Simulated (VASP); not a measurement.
A run of VASP 6.6.1 is set up as follows.

INCAR

```
SYSTEM = Al16Co16O
  ALGO = Normal
  EDIFF = 1E-7
  ENCUT = 520
  GGA = PE
  ISIF = 2
  ISMEAR = 1
  LASPH = .True.
  LCHARG = .False.
  LREAL = Auto
  LWAVE = .False.
  NBANDS = 121
  NELM = 100
  PREC = Accurate
  SIGMA = 0.1
```

The input KPOINTS:

```
k-points
0
Gamma
  2 2 2
  0 0 0
```

Contents of POSCAR:

```
Al16Co16O
1.0
    0.0000000000      5.7030923000      5.7030923000
    5.7030923000      0.0000000000      5.7030923000
    5.7030923000      5.7030923000      0.0000000000
Al Co O
16 16 1
Direct
   -0.0012633559      0.0009891280      0.0014207050
    0.2439310689      0.2599276298      0.2466833098
   -0.0112760295      0.0033683579      0.5021354049
    0.2467650375      0.2487421698      0.7533906184
   -0.0011969106      0.4967043166      0.0013520054
    0.2441338093      0.7479604632      0.2467245930
    0.0099929222      0.4938652193      0.4997070555
    0.2482370111      0.7485956168      0.7519174213
    0.5004471228      0.0034107297     -0.0098326769
    0.7510515788      0.2486736815      0.2491050418
    0.4985544943     -0.0034209244      0.5016033014
    0.7534301844      0.2386652969      0.7560226516
    0.4980224467      0.4940703517      0.0114313619
    0.7466412937      0.7484897040      0.2535172158
    0.4986566374      0.4981692474      0.5014979086
    0.7534727001      0.7503878497      0.7562291855
    0.1191112783      0.1283834264      0.1217109058
    0.3761959668      0.3716948960      0.3783984686
    0.1257077002      0.1221952437      0.6232768316
    0.3766754360      0.3740635331      0.8760308844
    0.1217565320      0.6261327676      0.1239606223
    0.3400335647      0.9112602679      0.3388380251
    0.1241246238      0.6266136963      0.6234807766
    0.3768806332      0.8710240512      0.8744485602
    0.6208863119      0.1209470244      0.1291473934
    0.8722624852      0.3756416017      0.3790701056
    0.6217564443      0.1261340840      0.6239619359
    0.8784452346      0.3690463345      0.8810471115
    0.6210861036      0.6268172340      0.1278950390
    0.8710090899      0.8708227468      0.3792722221
    0.6613214144      0.5899785258      0.6601218490
    0.8761951803      0.8716955331      0.8784011445
    0.4894756339      0.7393876515      0.5106814277
```

Potentials or basis: VASP PAW PBE potentials, release 64 (Al, Co, O).

The run is started by

```sh
$ cat potpaw_PBE.64/Al/POTCAR potpaw_PBE.64/Co/POTCAR potpaw_PBE.64/O/POTCAR > POTCAR
$ mpirun -np 1 vasp_std > vasp.out
```

Question: Predict the largest force.

Answer: 0.040 eV/Å.

Question: What does it give for the pressure?

Answer: 5.3 GPa.

Question: Predict the band gap on the k mesh.

Answer: Zero (bands 99 and 100 overlap by 0.24 eV).

Stress tensor (GPa, compression positive):
```
3.54 0.00 0.00
0.00 8.64 0.00
0.00 0.00 3.58
```

Caveat: the k points lie up to 0.48 Å⁻¹ apart; the run has no spin polarisation. Spin polarisation is off, so any magnetic state and its effect on volume and gap are missing.

The PBE single point behind this (33 atoms in its input) took 24 min of wall time on one MPI rank of Intel Xeon Platinum 8488C (Sapphire Rapids). The host was shared with other jobs, which can slow a run.
